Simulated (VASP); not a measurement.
PbSe:

```
Pb Se
1.0
     0.00000    3.06215    3.06215
     3.06215    0.00000    3.06215
     3.06215    3.06215    0.00000
Pb Se
1 1
Direct
  0.00000 0.00000 0.00000
  0.50000 0.50000 0.50000
```

Base run:

* Program: VASP 6.6.1
* Functional: PBEsol
* Potentials or basis: VASP PAW PBE potentials, release 64 (Pb_d, Se)
* Cutoff: 400 eV
* k mesh: 9 × 9 × 9
* Occupations: fermi-dirac, width 0.01 eV
* Spin: no spin polarisation

Its results: pressure -0.6 GPa.

Problem. The run is repeated on the same cell with these changes: functional from PBEsol to LDA; potentials or basis from VASP PAW PBE potentials, release 64 (Pb_d, Se) to VASP PAW LDA potentials, release 64 (Pb_d, Se). What comes out?

Solution. Pressure -2.1 GPa.

Caveats: the PAW data sets were made with another functional, which shifts forces and pressure a little (at least some runs).

Time and hardware: of two timed runs behind this (inputs of 2 atoms), the shorter took 18 s of wall time and the longer 19 s, on one MPI rank of Intel Xeon Platinum 8259CL (Skylake/Cascade Lake). Launch command: `mpirun -np 1 vasp_std > vasp.out`. The hosts were shared with other jobs.
